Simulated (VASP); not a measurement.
# KNbO2 (P3m1) in VASP: further runs, part 2 of 2

VASP 6.6.1. Earlier steps stand in the parts before.

### Step 3. Single point, PBE, collinear spin, ferrimagnetic start

Contents of INCAR:

```
SYSTEM = KNbO2
PREC = Accurate
ENCUT = 520
EDIFF = 1E-6
ISMEAR = 0
SIGMA = 0.1
LREAL = .FALSE.
LASPH = .TRUE.
NELM = 150
ALGO = Normal
ISIF = 2
LWAVE = .FALSE.
LCHARG = .FALSE.
ISPIN = 2
MAGMOM = 0.04 -0.86 0.42 1.11
LORBIT = 11
LMAXMIX = 4
GGA = PE
NBANDS = 29
```

Contents of KPOINTS:

```
regular mesh
0
G
  6 6 4
  0 0 0
```

Contents of POSCAR:

```
KNbO2
1.0
    3.5150763400      0.0000000000      0.0000000000
   -1.7575381700      3.0441454100      0.0000000000
    0.0000000000      0.0000000000      6.9184921900
K Nb O
1 1 2
Direct
    0.6666666700      0.3333333300      0.8592915100
    0.6666666700      0.3333333300      0.2390401800
    0.3333333300      0.6666666700      0.9186973700
    0.0000000000      0.0000000000      0.6206070700
```

Potentials or basis: VASP PAW PBE potentials, release 64 (K_sv, Nb_sv, O).

Launch:

```bash
$ cat potpaw_PBE.64/K_sv/POTCAR potpaw_PBE.64/Nb_sv/POTCAR potpaw_PBE.64/O/POTCAR > POTCAR
$ mpirun -np 1 vasp_std > vasp.out
```

OUTCAR:

```text
SYSTEM = KNbO2
   PREC = Accurate
   ENCUT = 520
   EDIFF = 1E-6
   ISMEAR = 0
   LREAL = .FALSE.
   LASPH = .TRUE.
   NELM = 150
   ISIF = 2
   ISPIN = 2
   LORBIT = 11
   GGA = PE

 ion  position               nearest neighbor table
   1  0.667  0.333  0.859-   3 2.07   3 2.07   3 2.07   4 2.62   4 2.62   4 2.62   2 2.63
   2  0.667  0.333  0.239-   1 2.63
   3  0.333  0.667  0.919-   1 2.07   1 2.07   1 2.07
   4  0.000  0.000  0.621-   1 2.62   1 2.62   1 2.62

  LATTYP: Found a hexagonal cell.
 ALAT       =     3.5150763400
 C/A-ratio  =     1.9682338364

  Lattice vectors:

 A1 = (   3.5150763400,   0.0000000000,   0.0000000000)
 A2 = (  -1.7575381700,   3.0441454100,   0.0000000000)
 A3 = (   0.0000000000,   0.0000000000,   6.9184921900)

Analysis of symmetry for initial positions (statically):
=====================================================================
 Subroutine PRICEL returns:
 Original cell was already a primitive cell.

 Routine SETGRP: Setting up the symmetry group for a
 hexagonal supercell.

 Subroutine GETGRP returns: Found  6 space group operations
 (whereof  6 operations were pure point group operations)
 out of a pool of 24 trial point group operations.

The static configuration has the point symmetry C_3v.

Analysis of symmetry for dynamics (positions and initial velocities):
=====================================================================
 Subroutine PRICEL returns:
 Original cell was already a primitive cell.

 Routine SETGRP: Setting up the symmetry group for a
 hexagonal supercell.

 Subroutine GETGRP returns: Found  6 space group operations
 (whereof  6 operations were pure point group operations)
 out of a pool of 24 trial point group operations.

The dynamic configuration has the point symmetry C_3v.

Analysis of structural, dynamic, and magnetic symmetry:
=====================================================================
 Subroutine PRICEL returns:
 Original cell was already a primitive cell.

 Routine SETGRP: Setting up the symmetry group for a
 hexagonal supercell.

 Subroutine GETGRP returns: Found  6 space group operations
 (whereof  6 operations were pure point group operations)
 out of a pool of 24 trial point group operations.

The overall configuration has the point symmetry C_3v.

 Subroutine INISYM returns: Found  6 space group operations
 (whereof  6 operations are pure point group operations),
 and found     1 'primitive' translations

----------------------------------------------------------------------------------------

                                     Primitive cell

  volume of cell :      74.0307

  direct lattice vectors                    reciprocal lattice vectors
     3.515076340  0.000000000  0.000000000     0.284488843  0.164249710  0.000000000
    -1.757538170  3.044145410  0.000000000     0.000000000  0.328499419  0.000000000
     0.000000000  0.000000000  6.918492190     0.000000000  0.000000000  0.144540165

  length of vectors
     3.515076340  3.515076343  6.918492190     0.328499420  0.328499419  0.144540165

  position of ions in fractional coordinates (direct lattice)
     0.666666670  0.333333330  0.859291510
     0.666666670  0.333333330  0.239040180
[... 79 lines left out ...]
   NELM   =    150;   NELMIN=  2; NELMDL= -5     # of ELM steps
   EDIFF  = 0.1E-05   stopping-criterion for ELM
   LREAL  =      F    real-space projection
   EDIFFG = 0.1E-04   stopping-criterion for IOM
   NSW    =      0    number of steps for IOM
   IBRION =     -1    ionic relax: 0-MD 1-quasi-New 2-CG
   NFREE  =      0    steps in history (QN), initial steepest desc. (CG)
   ISIF   =      2    stress and relaxation
   ISYM   =      2    0-nonsym 1-usesym 2-fastsym
   POTIM  = 0.5000    time-step for ionic-motion
   TEBEG  =    0.0;   TEEND  =   0.0 temperature during run
   PSTRESS=    0.0 pullay stress
   NELECT =      34.0000    total number of electrons
   NUPDOWN=      -1.0000    fix difference up-down
   EMIN   =  10.00;   EMAX   =-10.00  energy-range for DOS
   EFERMI =   0.00;   METHOD = LEGACY
   ISMEAR =     0;   SIGMA  =   0.10  broadening in eV -4-tet -1-fermi 0-gaus
   EFERMI_NEDOS =   21; number of points for ismear=-14 and -15
   IALGO  =     38    algorithm
   IMIX   =      4    mixing-type and parameters
     AMIX     =   0.40;   BMIX     =  1.00
     AMIX_MAG =   1.60;   BMIX_MAG =  1.00
  volume/ion in A,a.u.               =      18.51       124.90
  Fermi-wavevector in a.u.,A,eV,Ry     =   1.263079  2.386874 21.706316  1.595369
  Thomas-Fermi vector in A             =   2.396455
   LORBIT       =     11    0 simple, 1 ext, 2 COOP (PROOUT), +10 PAW based schemes
   GGA     = PE    functional components
   LHFCALC =     F    Hartree Fock is set to
   AEXX    =    0.0000 exact exchange contribution
   IVDW    =     0    specifies the selected vdW correction
   LEPSILON=     F    determine dielectric tensor
   LRPA    =     F    only Hartree local field effects (RPA)
 spin polarized calculation
 Gauss-broadening in eV      SIGMA  =   0.10
  energy-cutoff  :      520.00
  volume of cell :       74.03
 maximum number of plane-waves:      2041
 NGX is ok and might be reduce to    28
   NGX = 13   NGY = 13   NGZ = 25

 number of electron      34.0000005 magnetization       0.0263466

 number of electron      34.0000005 magnetization      -0.0808619

 Free energy of the ion-electron system (eV)
  ---------------------------------------------------
  ext. energy  EPLUGINS =         0.00000000
  ---------------------------------------------------
  free energy    TOTEN  =       -15.47460769 eV

  energy without entropy =      -15.43880733  energy(sigma->0) =      -15.45670751

 E-fermi :   1.8064     XC(G=0):  -9.6193

 val. band max:        1.8014943362   @ k =   0.1667   0.1667   0.2500
 cond. band min:       1.8143268637   @ k =   0.1667   0.0000   0.0000
 fundamental gap:      0.0128325275
 Fermi energy:         1.8064162787

 spin component 1

 k-point     1 :       0.0000    0.0000    0.0000
  band No.  band energies     occupation
      1     -54.3649      1.00000
      2     -30.5734      1.00000
      3     -30.1025      1.00000
      4     -30.1025      1.00000
      5     -25.2749      1.00000
      6     -14.2142      1.00000
[... 757 lines left out ...]
     28      13.5320      0.00000
     29      14.2769      0.00000
 Fermi energy:         1.8064162787

 spin component 2

 k-point     1 :       0.0000    0.0000    0.0000
  band No.  band energies     occupation
      1     -54.4188      1.00000
      2     -30.6237      1.00000
      3     -30.1691      1.00000
      4     -30.1691      1.00000
      5     -25.2722      1.00000
      6     -14.1844      1.00000
[... 757 lines left out ...]
     28      13.5302      0.00000
     29      14.2654      0.00000

------------------------ aborting loop because EDIFF is reached ----------------------------------------

  FORCE on cell =-STRESS in cart. coord.  units (eV):
  Direction    XX          YY          ZZ          XY          YZ          ZX
  --------------------------------------------------------------------------------------
  -------------------------------------------------------------------------------------
  Total        4.2444317      4.2444317     -7.0918891      0.0000000     -0.0000000      0.0000000
  in kB       91.8583242     91.8583244   -153.4832226      0.0000000     -0.0000000      0.0000000
  external PRESSURE =      10.0778086 kB  Pullay stress =       0.0000000 kB

 VOLUME and BASIS-vectors are now :
 -----------------------------------------------------------------------------
  energy-cutoff  :      520.00
  volume of cell :       74.03
      direct lattice vectors                 reciprocal lattice vectors
     3.515076340  0.000000000  0.000000000     0.284488843  0.164249710  0.000000000
    -1.757538170  3.044145410  0.000000000     0.000000000  0.328499419  0.000000000
     0.000000000  0.000000000  6.918492190     0.000000000  0.000000000  0.144540165

 POSITION                                       TOTAL-FORCE (eV/Angst)
 -----------------------------------------------------------------------------------
      1.75754      1.01472      5.94500        -0.000000     -0.000000     -4.720300
      1.75754      1.01472      1.65380         0.000000      0.000000      1.766819
     -0.00000      2.02943      6.35600         0.000000     -0.000000      6.017585
      0.00000      0.00000      4.29367        -0.000000      0.000000     -3.064104
 -----------------------------------------------------------------------------------
    total drift:                               -0.000024      0.000014     -0.014428

  FREE ENERGIE OF THE ION-ELECTRON SYSTEM (eV)
  ---------------------------------------------------
  free  energy   TOTEN  =       -15.4746076923 eV

  energy  without entropy=      -15.4388073313  energy(sigma->0) =      -15.45670751

 total charge

# of ion       s       p       d       tot
------------------------------------------
    1        2.004   5.621   0.205   7.830
    2        2.115   5.915   2.233  10.262
    3        1.623   3.267   0.000   4.891
    4        1.603   3.103   0.000   4.705
--------------------------------------------------
tot          7.345  17.905   2.438  27.688

 magnetization (x)

# of ion       s       p       d       tot
------------------------------------------
    1       -0.000   0.001  -0.000   0.001
    2       -0.001  -0.001  -0.079  -0.081
    3        0.000   0.016   0.000   0.016
    4       -0.000  -0.001   0.000  -0.001
--------------------------------------------------
tot         -0.001   0.016  -0.079  -0.064
```

stdout:

```text
POSCAR found type information on POSCAR K NbO
 POSCAR found :  3 types and       4 ions
 scaLAPACK will be used
 LDA part: xc-table for (Slater+PW92), standard interpolation
 POSCAR, INCAR and KPOINTS ok, starting setup
 FFT: planning ... GRIDC
 FFT: planning ... GRID_SOFT
 FFT: planning ... GRID
 WAVECAR not read
 entering main loop
```

Run time: 5.7 min. Hardware: 1 thread of AMD EPYC 7R13, shared host; peak memory 0.25 GiB.

Results:

| Property | Result |
| --- | --- |
| Free energy | -15.4746 eV |
| Pressure | 1.0 GPa |
| Largest force | 6.018 eV/Å |
| Net moment | -0.08 μB per cell |
| Site moments | K +0.00; Nb -0.08; O +0.02, -0.00 μB |
| Valence electrons inside the program's atomic spheres | K 7.83; Nb 10.26; O 4.89, 4.71 |

Forces on the atoms (eV/Å):
```
K    0.000  0.000 -4.720
Nb   0.000  0.000  1.767
O    0.000  0.000  6.018
O    0.000  0.000 -3.064
```

Stress tensor (GPa, compression positive):
```
  9.19   0.00   0.00
  0.00   9.19   0.00
  0.00   0.00 -15.35
```

Caveat: forces of over 1 eV/Å act on the atoms, so gaps and moduli don't describe the material at rest.

### Step 4. Relaxation of cell and atoms, PBE, collinear spin, zero start

Contents of INCAR:

```
SYSTEM = KNbO2
  PREC = Accurate
  ENCUT = 600
  EDIFF = 1E-7
  ISMEAR = 0
  SIGMA = 0.1
  LREAL = .False.
  LASPH = .True.
  NELM = 150
  ALGO = Normal
  ISIF = 3
  LWAVE = .False.
  LCHARG = .False.
  ISPIN = 2
  MAGMOM = 0 0 0 0
  LORBIT = 11
  LMAXMIX = 4
  GGA = PE
  IBRION = 2
  NSW = 90
  EDIFFG = -0.04
```

Contents of KPOINTS:

```
Automatic mesh
0
Gamma
  6 6 4
  0 0 0
```

POSCAR is that of step 3.

Launch:

```bash
$ cat potpaw_PBE.64/K_sv/POTCAR potpaw_PBE.64/Nb_sv/POTCAR potpaw_PBE.64/O/POTCAR > POTCAR
$ mpirun -np 1 vasp_std > vasp.out
```

It took 52 min on 1 thread of AMD EPYC 7R13, shared host; peak memory 0.28 GiB.

Results (log left out):

| Item | Value |
| --- | --- |
| Free energy | -28.6672 eV |
| Relaxed volume | 13.18 Å³/atom |
| Relaxed cell | a = 3.030 Å, b = 3.030 Å, c = 6.629 Å, α = 90.00°, β = 90.00°, γ = 120.00° |
| Space group after relaxing (to 0.1 Å) | P-3m1 (No. 164) |
| Energy gained by relaxing | 3297.7 meV/atom |
| Ionic steps | 24 |
| Pressure after relaxing | 0.1 GPa |
| Largest force after relaxing | 0.022 eV/Å |
| Band gap on the k mesh | zero (filled and empty bands overlap) |
| Net moment | 0.00 μB per cell |
| Valence electrons inside the program's atomic spheres | K 7.65; Nb 10.52; O 5.00 |

Forces in eV/Å, atoms in the order of the input:
```
K    0.000  0.000  0.018
Nb   0.000  0.000 -0.022
O    0.000  0.000  0.010
O    0.000  0.000 -0.006
```

Stress tensor (GPa, compression positive):
```
0.05 0.00 0.00
0.00 0.05 0.00
0.00 0.00 0.22
```

The path:
```csv
step,energy change (eV),largest force (eV/Å),pressure (GPa),volume (Å³)
1,0.0000,6.0184,1.03,74.03
2,-3.9171,5.8984,-11.54,74.84
3,-6.2075,3.8469,-17.21,74.27
4,-8.5236,3.5213,-12.90,64.25
5,-9.1626,5.6958,-0.13,57.32
6,-10.9667,2.4980,25.40,51.02
7,-11.0003,2.5534,21.59,51.59
8,-12.0609,1.8259,0.09,58.75
9,-12.1457,1.8751,-4.83,61.30
10,-12.1491,1.9416,-6.03,62.02
11,-12.5493,1.3791,-5.75,60.94
12,-12.7692,1.2708,-4.79,59.68
13,-12.3158,5.2711,1.42,56.68
14,-12.8022,1.3811,-4.58,59.28
15,-12.8101,1.5428,-4.20,58.97
16,-13.0120,1.3388,-1.27,55.81
17,-13.0744,0.9154,2.22,53.15
18,-13.1678,0.3457,-1.99,53.30
19,-13.1678,0.3521,-2.01,53.30
20,-13.1866,0.0364,1.71,52.06
21,-13.1891,0.1113,0.72,52.37
22,-13.1905,0.0763,-0.19,52.74
23,-13.1905,0.0745,-0.11,52.71
24,-13.1909,0.0222,0.10,52.71
```

Final structure:
```
CELL_PARAMETERS angstrom
3.03010 0.00000 0.00000
-1.51505 2.62414 0.00000
0.00000 0.00000 6.62873
ATOMIC_POSITIONS crystal
K 0.66667 0.33333 0.78411
Nb 0.66667 0.33333 0.28455
O 0.33333 0.66667 0.08581
O 0.00000 0.00000 0.48316
```

Levels at points of the mesh, in eV from the Fermi level:
Spin up:
```
           k point  band 15  band 16  band 17  band 18  band 19  band 20
(0.00, 0.00, 0.00)    -3.42    -3.42    -0.39     0.30     0.30     2.12
(0.50, 0.00, 0.00)    -4.33    -3.85    -1.64     2.08     2.82     2.88
(0.00, 0.00, 0.50)    -3.48    -3.48     0.18     0.33     0.33     2.08
(0.50, 0.00, 0.50)    -4.82    -3.96    -1.38     2.23     2.80     2.88
```
Spin down:
```tsv
k point	band 13	band 14	band 15	band 16	band 17	band 18	band 19	band 20	band 21
(0.00, 0.00, 0.00)	-5.38	-4.16	-3.42	-3.42	-0.39	0.30	0.30	2.12	3.32
(0.50, 0.00, 0.00)	-5.43	-5.24	-4.33	-3.85	-1.64	2.08	2.82	2.88	3.77
(0.00, 0.00, 0.50)	-5.35	-4.85	-3.48	-3.48	0.18	0.33	0.33	2.08	3.57
(0.50, 0.00, 0.50)	-5.60	-5.35	-4.82	-3.96	-1.38	2.23	2.80	2.88	4.48
```

Caveat: the volume moved by over 15 % at a fixed basis, so the end points are rough.

### Step 5. Summary

```csv
task,spin,cell,cutoff (eV),gap on the mesh (eV),pressure (GPa),moment (μB),largest force (eV/Å)
single point,off,as given,520,none,1.0,-,6.01
single point,"collinear, ferrimagnetic start",as given,520,none,1.0,0.08,6.02
relaxation of cell and atoms,"collinear, zero start",relaxed,600,none,0.1,0.00,0.02
```

Alike in all rows: level PBE; potentials or basis VASP PAW PBE potentials, release 64 (K_sv, Nb_sv, O); k mesh 6 × 6 × 4; smearing gaussian 0.1 eV.

Caveats: forces of over 1 eV/Å act on the atoms, so gaps and moduli don't describe the material at rest (at least some runs); the volume moved by over 15 % at a fixed basis, so the end points are rough (at least some runs).

Total energies depend on the potentials used, so only differences within one code and one set of settings carry meaning.
